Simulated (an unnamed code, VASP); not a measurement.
## Ir: VASP beside the unnamed code

INCAR

```
PREC     = Accurate       # precision mode
ENCUT    = 520            # plane-wave cutoff, eV
EDIFF    = 1E-7           # SCF threshold, eV
ISMEAR   = 0              # smearing method
SIGMA    = 0.15           # smearing width, eV
LREAL    = False          # projectors in reciprocal space
LASPH    = True           # aspherical terms in the spheres
NELM     = 60             # most SCF steps
ALGO     = Normal         # electronic algorithm
ISIF     = 2              # what is computed and relaxed
LWAVE    = False          # write WAVECAR
LCHARG   = False          # write CHGCAR
GGA      = PS             # functional
NBANDS   = 10             # bands
```

Contents of KPOINTS:

```
regular mesh
0
Gamma
  22 22 22
```

POSCAR

```
Ir
1.0
    0.0000000000      1.9197000000      1.8909045000
    1.9197000000      0.0000000000      1.8909045000
    1.9197000000      1.9197000000      0.0000000000
Ir
1
Direct
    0.0000000000      0.0000000000      0.0000000000
```

Input for the unnamed code:

```yaml
crystal:
  lattice:
    - [0.0, 1.9197, 1.8909045]
    - [1.9197, 0.0, 1.8909045]
    - [1.9197, 1.9197, 0.0]
  atoms:
    - { symbol: Ir, position: [0.0, 0.0, 0.0] }
basis:
  ecutwfc: 420
kpoints:
  mp_grid: { grid: [22, 22, 22] }
hamiltonian:
  xc: pbesol
scf:
  occupations: { method: gaussian, width: 0.15 }
output:
  forces: true
  stress: true
  eigenvalues: true
  write_density: true
  write_potential: true
  elf: true
  volumetric_format: npy
```

Change from the starting cell: strain +0.000 along x and y, -0.015 along z, atoms carried along.

Alike in both runs: task single point; functional PBEsol; k mesh 22 × 22 × 22; occupations gaussian, width 0.15 eV; no spin polarisation.

|  | VASP | unnamed code |
| --- | --- | --- |
| version | VASP 6.6.1 | unnamed code |
| potentials or method | VASP PAW PBE potentials, release 64 (Ir) | scalar-relativistic, plane waves, PAW |
| plane-wave cutoff (eV) | 520 | 420 |
| valence electrons in the cell | 9 | 17 |

```tsv
	VASP	unnamed code	unnamed code less VASP
gap on the k mesh at the Fermi level (eV)	none	none	-
pressure (GPa)	4.4	3.3	-1.06
traceless stress, the component that is largest in VASP (GPa)	3.88	3.89	+0.011
```

VASP's potentials were made for PBE, not for PBEsol. A gap of «none» marks a metal or a gap that the smearing closes. VASP's potentials hold 9 valence electrons a cell and the unnamed code's 17, so a difference there can come from the potentials and not from the codes.

Spin-orbit coupling is off throughout.

Run times:

- unnamed code: 11 s of wall time on 1 thread of an Intel Xeon Platinum 8259CL (Skylake/Cascade Lake), started by `dft run input.yaml --threads 1 --pin off --max-ram 2560MiB --backend cpu --events-out ev --progress --plain --runs-dir out`.

Each run was timed once on a shared host, so it is rough. A run may also have computed things that aren't shown. The unnamed code was a development build. These times show the scale of the cost.
